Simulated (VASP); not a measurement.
# SiO2 (P3_221) in VASP: relaxation of the atoms with PBE

Aim: the relaxation of the atoms of SiO2 with PBE.

All numbers are computed with VASP 6.6.1; they aren't measurements. Logs are shortened: lines on timing, memory, paths and dates and some standing lists are left out, and cuts for length are marked.

### 1 The cell of the first run

The structure is trigonal, space group P3_221 (No. 154). The conventional cell has a = 4.913 Å, b = 4.913 Å, c = 5.405 Å, α = 90.00°, β = 90.00°, γ = 120.00°. Si (site symmetry 2) has 4 O at 1.61 Å within 2.1 Å. O (site symmetry 1) has 2 Si at 1.61 Å within 2.1 Å.

### 2 Relaxation of the atoms, PBE

The input, INCAR:

```
SYSTEM = SiO2
PREC     = Accurate       ! precision mode
ENCUT    = 520            ! plane-wave cutoff, eV
EDIFF    = 1E-7           ! SCF threshold, eV
ISMEAR   = 0              ! smearing method
SIGMA    = 0.01           ! smearing width, eV
LREAL    = .FALSE.        ! projectors in reciprocal space
LASPH    = .TRUE.         ! aspherical terms in the spheres
NELM     = 120            ! most SCF steps
ALGO     = Normal         ! electronic algorithm
ISIF     = 2              ! what is computed and relaxed
LWAVE    = .FALSE.        ! write WAVECAR
LCHARG   = .FALSE.        ! write CHGCAR
GGA      = PE             ! functional
IBRION   = 2              ! ionic algorithm
NSW      = 80             ! ionic steps
EDIFFG   = -0.002         ! ionic threshold
GGA_COMPAT= .FALSE.      
NELMIN   = 4
```

The input, KPOINTS:

```
Automatic mesh
0
G
  5 5 4
  0 0 0
```

The input, POSCAR:

```
SiO2
1.0
    4.9135000000      0.0000000000      0.0000000000
   -2.4567500000      4.2552158000      0.0000000000
    0.0000000000      0.0000000000      5.4050000000
Si O
3 6
Direct
    0.4697300000      0.0000000000      0.6666666667
    0.0000000000      0.4697300000      0.3333333333
    0.5302700000      0.5302700000      0.0000000000
    0.4135400000      0.2675800000      0.7855800000
    0.7324200000      0.1459600000      0.4522466667
    0.8540400000      0.5864600000      0.1189133333
    0.2675800000      0.4135400000      0.2144200000
    0.1459600000      0.7324200000      0.5477533333
    0.5864600000      0.8540400000      0.8810866667
```

Potentials or basis: VASP PAW PBE potentials, release 64 (Si, O).

Command:

```
cat potpaw_PBE.64/Si/POTCAR potpaw_PBE.64/O/POTCAR > POTCAR
mpirun -np 1 vasp_std > vasp.out
```

OUTCAR:

```text
SYSTEM = SiO2
   PREC = Accurate
   ENCUT = 520
   EDIFF = 1E-7
   ISMEAR = 0
   LREAL = .FALSE.
   LASPH = .TRUE.
   NELM = 120
   ISIF = 2
   GGA = PE
   IBRION = 2
   NSW = 80
   EDIFFG = -0.002
   NELMIN = 4

 ion  position               nearest neighbor table
   1  0.470  0.000  0.667-   4 1.61   8 1.61   9 1.61   5 1.61   3 3.06   2 3.06   3 3.06   2 3.06

   2  0.000  0.470  0.333-   5 1.61   7 1.61   8 1.61   6 1.61   1 3.06   1 3.06   3 3.06   3 3.06

   3  0.530  0.530  0.000-   9 1.61   6 1.61   4 1.61   7 1.61   1 3.06   1 3.06   2 3.06   2 3.06

   4  0.414  0.268  0.786-   1 1.61   3 1.61
   5  0.732  0.146  0.452-   2 1.61   1 1.61
   6  0.854  0.586  0.119-   3 1.61   2 1.61
   7  0.268  0.414  0.214-   2 1.61   3 1.61
   8  0.146  0.732  0.548-   1 1.61   2 1.61
   9  0.586  0.854  0.881-   3 1.61   1 1.61

  LATTYP: Found a hexagonal cell.
 ALAT       =     4.9135000000
 C/A-ratio  =     1.1000305281

  Lattice vectors:

 A1 = (   4.9135000000,   0.0000000000,   0.0000000000)
 A2 = (  -2.4567500000,   4.2552158000,   0.0000000000)
 A3 = (   0.0000000000,   0.0000000000,   5.4050000000)

Analysis of symmetry for initial positions (statically):
=====================================================================
 Subroutine PRICEL returns:
 Original cell was already a primitive cell.

 Routine SETGRP: Setting up the symmetry group for a
 hexagonal supercell.

 Subroutine GETGRP returns: Found  6 space group operations
 (whereof  2 operations were pure point group operations)
 out of a pool of 24 trial point group operations.

The static configuration has the point symmetry C_2 .
 The point group associated with its full space group is D_3 .

Analysis of symmetry for dynamics (positions and initial velocities):
=====================================================================
 Subroutine PRICEL returns:
 Original cell was already a primitive cell.

 Routine SETGRP: Setting up the symmetry group for a
 hexagonal supercell.

 Subroutine GETGRP returns: Found  6 space group operations
 (whereof  2 operations were pure point group operations)
 out of a pool of 24 trial point group operations.

The dynamic configuration has the point symmetry C_2 .
 The point group associated with its full space group is D_3 .

 Subroutine INISYM returns: Found  6 space group operations
 (whereof  2 operations are pure point group operations),
 and found     1 'primitive' translations

----------------------------------------------------------------------------------------

                                     Primitive cell

  volume of cell :     113.0078

  direct lattice vectors                    reciprocal lattice vectors
     4.913500000  0.000000000  0.000000000     0.203520912  0.117502854  0.000000000
    -2.456750000  4.255215800  0.000000000     0.000000000  0.235005708  0.000000000
     0.000000000  0.000000000  5.405000000     0.000000000  0.000000000  0.185013876

  length of vectors
     4.913500000  4.913499981  5.405000000     0.235005707  0.235005708  0.185013876

  position of ions in fractional coordinates (direct lattice)
     0.469730000  0.000000000  0.666666667
     0.000000000  0.469730000  0.333333333
     0.530270000  0.530270000  0.000000000
     0.413540000  0.267580000  0.785580000
     0.732420000  0.145960000  0.452246667
     0.854040000  0.586460000  0.118913333
     0.267580000  0.413540000  0.214420000
     0.145960000  0.732420000  0.547753333
     0.586460000  0.854040000  0.881086667

  ion indices of the primitive-cell ions
   primitive index   ion index
                 1           1
                 2           2
                 3           3
                 4           4
                 5           5
                 6           6
                 7           7
                 8           8
                 9           9

----------------------------------------------------------------------------------------

 KPOINTS: Automatic mesh

Automatic generation of k-mesh.
 Grid dimensions read from file:
 generate k-points for:    5    5    4

 Generating k-lattice:

  Cartesian coordinates                     Fractional coordinates (reciprocal lattice)
     0.040704182  0.023500571  0.000000000     0.200000000  0.000000000  0.000000000
     0.000000000  0.047001142  0.000000000     0.000000000  0.200000000  0.000000000
     0.000000000  0.000000000  0.046253469     0.000000000  0.000000000  0.250000000

  Length of vectors
     0.047001141  0.047001142  0.046253469

  Shift w.r.t. Gamma in fractional coordinates (k-lattice)
     0.000000000  0.000000000  0.000000000

 Subroutine IBZKPT returns following result:
 ===========================================

 Found     17 irreducible k-points:

 Following reciprocal coordinates:
            Coordinates               Weight
  0.000000  0.000000  0.000000      1.000000
  0.200000 -0.000000  0.000000      6.000000
  0.400000 -0.000000  0.000000      6.000000
  0.200000  0.200000  0.000000      6.000000
  0.400000  0.200000  0.000000      6.000000
  0.000000  0.000000  0.250000      2.000000
[... 9 lines left out ...]
  0.200000  0.200000  0.500000      6.000000
  0.400000  0.200000  0.500000      6.000000
   k-points           NKPTS =     17   k-points in BZ     NKDIM =     17   number of bands    NBANDS=     29
   number of dos      NEDOS =    301   number of ions     NIONS =      9
   total plane-waves  NPLWV =  64000
   dimension x,y,z NGX =    40 NGY =   40 NGZ =   40
   dimension x,y,z NGXF=    80 NGYF=   80 NGZF=   80
   ions per type =               3   6
   NGX,Y,Z   is equivalent  to a cutoff of  13.53, 13.53, 12.30 a.u.
   NGXF,Y,Z  is equivalent  to a cutoff of  27.07, 27.07, 24.61 a.u.
 SYSTEM =  SiO2
   PREC   = accura    normal or accurate (medium, high low for compatibility)
   ISTART =      0    job   : 0-new  1-cont  2-samecut
   ICHARG =      2    charge: 1-file 2-atom 10-const
   ISPIN  =      1    spin polarized calculation?
   LNONCOLLINEAR =      F non collinear calculations
   LSORBIT =      F    spin-orbit coupling
   LASPH  =      T    aspherical Exc in radial PAW
   ENCUT  =  520.0 eV  38.22 Ry    6.18 a.u.   9.14  9.14 10.05*2*pi/ulx,y,z
   NELM   =    120;   NELMIN=  4; NELMDL= -5     # of ELM steps
   EDIFF  = 0.1E-06   stopping-criterion for ELM
   LREAL  =      F    real-space projection
   EDIFFG = -.2E-02   stopping-criterion for IOM
   NSW    =     80    number of steps for IOM
   IBRION =      2    ionic relax: 0-MD 1-quasi-New 2-CG
   NFREE  =      1    steps in history (QN), initial steepest desc. (CG)
   ISIF   =      2    stress and relaxation
   ISYM   =      2    0-nonsym 1-usesym 2-fastsym
   POTIM  = 0.5000    time-step for ionic-motion
   TEBEG  =    0.0;   TEEND  =   0.0 temperature during run
   PSTRESS=    0.0 pullay stress
   NELECT =      48.0000    total number of electrons
   NUPDOWN=      -1.0000    fix difference up-down
   EMIN   =  10.00;   EMAX   =-10.00  energy-range for DOS
   EFERMI =   0.00;   METHOD = LEGACY
   ISMEAR =     0;   SIGMA  =   0.01  broadening in eV -4-tet -1-fermi 0-gaus
   EFERMI_NEDOS =   21; number of points for ismear=-14 and -15
   IALGO  =     38    algorithm
   IMIX   =      4    mixing-type and parameters
     AMIX     =   0.40;   BMIX     =  1.00
     AMIX_MAG =   1.60;   BMIX_MAG =  1.00
  volume/ion in A,a.u.               =      12.56        84.73
  Fermi-wavevector in a.u.,A,eV,Ry     =   1.230606  2.325509 20.604555  1.514392
  Thomas-Fermi vector in A             =   2.365448
   LORBIT       =      0    0 simple, 1 ext, 2 COOP (PROOUT), +10 PAW based schemes
   GGA     = PE    functional components
   LHFCALC =     F    Hartree Fock is set to
   AEXX    =    0.0000 exact exchange contribution
   IVDW    =     0    specifies the selected vdW correction
   LEPSILON=     F    determine dielectric tensor
   LRPA    =     F    only Hartree local field effects (RPA)
 conjugate gradient relaxation of ions
 non-spin polarized calculation
 Gauss-broadening in eV      SIGMA  =   0.01
  energy-cutoff  :      520.00
  volume of cell :      113.01
 maximum number of plane-waves:      3060
 NGX is ok and might be reduce to    40
   NGX = 19   NGY = 19   NGZ = 21

--------------------------------------- Ionic step        1  -------------------------------------------

 number of electron      48.0000001 magnetization

 Free energy of the ion-electron system (eV)
  ---------------------------------------------------
  ext. energy  EPLUGINS =         0.00000000
  ---------------------------------------------------
  free energy    TOTEN  =       -71.02441397 eV

  energy without entropy =      -71.02441397  energy(sigma->0) =      -71.02441397

------------------------ aborting loop because EDIFF is reached ----------------------------------------

  FORCE on cell =-STRESS in cart. coord.  units (eV):
  Direction    XX          YY          ZZ          XY          YZ          ZX
  --------------------------------------------------------------------------------------
  -------------------------------------------------------------------------------------
  Total        5.2627290      5.2627289      5.2629693      0.0000000      0.0000000      0.0000000
  in kB       74.6128000     74.6127993     74.6162078      0.0000000      0.0000000      0.0000000
  external PRESSURE =      74.6139357 kB  Pullay stress =       0.0000000 kB
[... 110 lines left out ...]
  FREE ENERGIE OF THE ION-ELECTRON SYSTEM (eV)
  ---------------------------------------------------
  free  energy   TOTEN  =       -71.0614626278 eV

  energy  without entropy=      -71.0614626278  energy(sigma->0) =      -71.06146263

[... ionic steps 4 to 11 ...]

--------------------------------------- Ionic step       12  -------------------------------------------

 number of electron      47.9999995 magnetization

------------------------ aborting loop because EDIFF is reached ----------------------------------------

  FORCE on cell =-STRESS in cart. coord.  units (eV):
  Direction    XX          YY          ZZ          XY          YZ          ZX
  --------------------------------------------------------------------------------------
  -------------------------------------------------------------------------------------
  Total        1.7317657      1.7317657      1.7372899      0.0000000     -0.0000000      0.0000000
  in kB       24.5522601     24.5522599     24.6305789      0.0000000     -0.0000000      0.0000000
  external PRESSURE =      24.5783663 kB  Pullay stress =       0.0000000 kB
[... 71 lines left out ...]
  energy  without entropy=      -71.0798084728  energy(sigma->0) =      -71.07980847

--------------------------------------- Ionic step       14  -------------------------------------------

 number of electron      47.9999995 magnetization

 Free energy of the ion-electron system (eV)
  ---------------------------------------------------
  ext. energy  EPLUGINS =         0.00000000
  ---------------------------------------------------
  free energy    TOTEN  =       -71.07981342 eV

  energy without entropy =      -71.07981342  energy(sigma->0) =      -71.07981342

 E-fermi :   1.2099     XC(G=0):  -9.2585

 val. band max:        1.1048840481   @ k =   0.4000   0.2000   0.0000
 cond. band min:       6.9662535598   @ k =   0.0000   0.0000   0.0000
 fundamental gap:      5.8613695117
 Fermi energy:         1.2099110176

 k-point     1 :       0.0000    0.0000    0.0000
  band No.  band energies     occupation
      1     -18.2069      2.00000
      2     -16.6993      2.00000
      3     -16.6993      2.00000
      4     -16.0569      2.00000
      5     -16.0569      2.00000
      6     -16.0514      2.00000
[... 569 lines left out ...]
  FREE ENERGIE OF THE ION-ELECTRON SYSTEM (eV)
  ---------------------------------------------------
  free  energy   TOTEN  =       -71.0798134178 eV

  energy  without entropy=      -71.0798134178  energy(sigma->0) =      -71.07981342

 reached required accuracy - stopping structural energy minimisation
```

It took 13 min on 1 thread of Intel Xeon 8259CL, shared host; peak memory 0.25 GiB.

Results:

| Quantity | Value |
| --- | --- |
| Free energy | -71.0798 eV |
| Energy gained by relaxing | 6.2 meV/atom |
| Ionic steps | 14 |
| Pressure after relaxing | 2.5 GPa |
| Band gap on the k mesh | 5.86 eV (least direct gap 6.12 eV) |

Stress tensor (GPa, compression positive):
```
2.36 0.00 0.00
0.00 2.36 0.00
0.00 0.00 2.65
```

The path:
```csv
step,energy change (eV),largest force (eV/Å),pressure (GPa)
1,0.0000,0.3762,7.46
2,-0.0297,0.2106,5.72
3,-0.0370,0.3361,4.33
4,-0.0222,0.6484,3.03
5,-0.0417,0.1337,3.87
6,-0.0461,0.1094,3.62
7,-0.0536,0.0509,2.86
8,-0.0540,0.0519,2.61
9,-0.0552,0.0235,2.51
10,-0.0554,0.0133,2.43
11,-0.0554,0.0131,2.43
12,-0.0551,0.0696,2.46
13,-0.0554,0.0036,2.43
14,-0.0554,0.0014,2.46
```

Final structure:
```
Si O
1.0
     4.91350    0.00000    0.00000
    -2.45675    4.25522    0.00000
     0.00000    0.00000    5.40500
Si O
3 6
Direct
  0.46525 0.00000 0.66667
  0.00000 0.46525 0.33333
  0.53475 0.53475 0.00000
  0.41016 0.27506 0.77893
  0.72494 0.13510 0.44559
  0.86490 0.58984 0.11226
  0.27506 0.41016 0.22107
  0.13510 0.72494 0.55441
  0.58984 0.86490 0.88774
```

Levels at points of the mesh, in eV from the valence-band top:
| k point | band 20 | band 21 | band 22 | band 23 | band 24 | band 25 | band 26 | band 27 | band 28 | band 29 |
| --- | --- | --- | --- | --- | --- | --- | --- | --- | --- | --- |
| (0.00, 0.00, 0.00) | -1.00 | -1.00 | -0.82 | -0.26 | -0.26 | 5.86 | 9.20 | 9.20 | 9.80 | 9.80 |
| (0.00, 0.00, 0.50) | -1.38 | -1.23 | -0.28 | -0.28 | -0.06 | 7.84 | 7.84 | 9.08 | 9.59 | 9.59 |

A k mesh can miss the band edges.
